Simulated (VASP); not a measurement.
Zr2S: single point with PBE

Zr2S:

```
CELL_PARAMETERS angstrom
-2.06427 2.32603 3.11180
2.06427 -2.32603 3.11180
2.06427 2.32603 -3.11180
ATOMIC_POSITIONS crystal
Zr 0.75127 0.75127 0.00000
Zr 0.24873 0.24873 0.00000
S 0.50000 0.00000 0.50000
```

The cell was generated, and may not be a known phase.

```yaml
Program: VASP 6.6.1
Task: single point
Functional: PBE
Potentials_or_basis: VASP PAW PBE potentials, release 64 (Zr_sv, S)
Cutoff: 520 eV
k_mesh: 6 × 6 × 6
Occupations: gaussian, width 0.1 eV
Spin: collinear spin
Starting_moments: "[1.0, 1.0, 0.0] μB"
```

```json
{
  "Pressure": "0.0 GPa",
  "Largest force": "0.004 eV/Å",
  "Band gap on the k mesh": "zero (filled and empty bands overlap)",
  "Net moment": "0.00 μB per cell",
  "Valence electrons inside the program's atomic spheres": "Zr 9.94; S 3.71"
}
```

Forces on the atoms (eV/Å):
```
Zr   0.000  0.000 -0.004
Zr   0.000  0.000  0.004
S    0.000  0.000  0.000
```

Stress tensor (GPa, compression positive):
```
-0.07  0.00  0.00
 0.00  0.08  0.00
 0.00  0.00  0.00
```

Levels at points of the mesh, in eV from the Fermi level:
Spin up:
```tsv
k point	band 13	band 14	band 15	band 16	band 17	band 18
(0.00, 0.00, 0.00)	-2.40	-2.26	-1.72	2.74	2.94	3.07
(0.50, 0.00, 0.00)	-0.86	-0.24	-0.23	0.27	0.80	0.86
(0.00, 0.50, 0.00)	-0.87	-0.84	-0.28	0.56	0.69	0.96
(0.50, 0.50, 0.00)	-2.49	-1.69	-1.20	1.15	1.44	1.73
(0.50, 0.50, 0.50)	-2.54	-1.59	-1.19	1.15	1.27	1.74
```
Spin down:
```csv
k point,band 12,band 13,band 14,band 15,band 16,band 17,band 18,band 19
"(0.00, 0.00, 0.00)",-6.24,-2.40,-2.26,-1.72,2.74,2.93,3.07,3.12
"(0.50, 0.00, 0.00)",-5.66,-0.86,-0.24,-0.23,0.27,0.80,0.86,0.89
"(0.00, 0.50, 0.00)",-5.63,-0.87,-0.84,-0.28,0.56,0.69,0.96,1.27
"(0.50, 0.50, 0.00)",-5.15,-2.49,-1.69,-1.20,1.15,1.44,1.73,1.87
"(0.50, 0.50, 0.50)",-5.10,-2.54,-1.59,-1.19,1.15,1.27,1.74,2.23
```

It took 94 s on 1 thread of Intel(R) Xeon(R) Platinum 8488C (Sapphire Rapids), on a shared host, peak memory 0.3 GiB.
